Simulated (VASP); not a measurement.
Write the native input for VASP 6.6.1 that does the following.

- Task: single point
- Functional: PBE
- Potentials or basis: VASP PAW PBE potentials, release 64 (Cd, Te, Se)
- Cutoff: 520 eV
- k mesh: 6 × 4 × 2
- Occupations: gaussian, width 0.2 eV
- Spin: no spin polarisation
- Dipole correction: no
- Further INCAR settings: ALGO = Normal; EDIFF = 1e-06; NBANDS = 66

The structure of Cd3Te2Se lies in POSCAR:

```
Cd3Te2Se
1.0
    2.2923728192     -3.9709937389      0.0012401768
   -6.8683816971     -3.9657903006     -0.0050675828
   -0.0077855191     -0.0010219996    -11.2164348058
Cd Te Se
6 4 2
Direct
   -0.0004614301     -0.0001939238      0.0003246572
    0.4986500273      0.5000041697      0.0007271463
    0.4988555124      0.8336601082      0.3463707552
    0.0018404805      0.3333093037      0.3460801960
    0.0015668647      0.6665794990      0.6538264723
    0.4999511742      0.1667991227      0.6539320494
   -0.0009780214     -0.0000086606      0.2548019108
    0.5013336867      0.5002095091      0.2550791657
   -0.0012451008      0.6663866302      0.9092276647
    0.4993549109      0.1666667873      0.9093029600
    0.5009482502      0.8333637018      0.5852635918
    0.0001836454      0.3332237529      0.5850654305
```

One way to write it, as run:

INCAR

```
PREC = Accurate
ENCUT = 520
EDIFF = 1E-6
ISMEAR = 0
SIGMA = 0.2
LREAL = False
LASPH = True
NELM = 100
ALGO = Normal
ISIF = 2
LWAVE = False
LCHARG = False
GGA = PE
NBANDS = 66
```

KPOINTS

```
regular mesh
0
Gamma
  6 4 2
```

Potentials or basis: VASP PAW PBE potentials, release 64 (Cd, Te, Se).

Command:

```bash
$ cat potpaw_PBE.64/Cd/POTCAR potpaw_PBE.64/Te/POTCAR potpaw_PBE.64/Se/POTCAR > POTCAR
$ mpirun -np 1 vasp_std > vasp.out
```

It gave:

```yaml
Pressure: 0.2 GPa
Largest_force: 0.021 eV/Å
Band_gap_on_the_k_mesh: 0.25 eV
```

Caveat: semilocal functionals underestimate gaps, and a narrow one can read as zero; spin-orbit coupling is left out, which moves the levels of the heavy elements.

Run time: 20 min on 1 thread of Intel Xeon 8481C, on a shared host, peak memory 0.84 GiB.
